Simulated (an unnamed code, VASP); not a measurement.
# Two plane-wave programs on NbRe3Pd

```
Nb Re Pd
1.0
     4.10893    0.00000    0.00000
     0.00000    4.10893    0.00000
     0.00000    0.00000    4.10893
Nb Re Pd
1 3 1
Direct
  0.00000 0.00000 0.00000
  0.00000 0.50000 0.50000
  0.50000 0.00000 0.50000
  0.50000 0.50000 0.00000
  0.50000 0.50000 0.50000
```

Alike in both runs: task relaxation of cell and atoms; functional PBE; k mesh 4 × 4 × 4; occupations gaussian, width 0.1 eV; no spin polarisation.

|  | VASP | unnamed code |
| --- | --- | --- |
| version | VASP 6.6.1 | unnamed code |
| potentials or method | VASP PAW PBE potentials, release 64 (Nb_sv, Re_sv_GW, Pd_sv_GW) | scalar-relativistic, plane waves, PAW |
| plane-wave cutoff (eV) | 630 | 420 |
| valence electrons in the cell | 76 | 76 |

```tsv
	VASP	unnamed code	unnamed code less VASP
gap on the k mesh at the Fermi level, each at its own relaxed structure (eV)	none	none	-
relaxed volume (Å³/atom)	19.64	19.77	+0.129
relaxed length of the cell vector where the two differ most in proportion (Å)	4.614	4.624	+0.0101
```

A gap of «none» marks a metal or a gap that the smearing closes.

The k mesh is coarse, so the values compare programs but aren't converged. Spin-orbit coupling is off throughout. Noted on VASP's run: the volume moved by over 15 %.

Run times:

- unnamed code: 21 s of wall time on 1 thread of an Arm Neoverse V2, started by `dft run input.yaml --threads 1 --pin off --max-ram 2560MiB --backend cpu --events-out ev --progress --plain --runs-dir out`.

Each time is that of a single run on a shared host, so it is rough. The unnamed code's time covers its whole relaxation, of 8 steps. The unnamed code was a development build. These times show the scale of the cost.
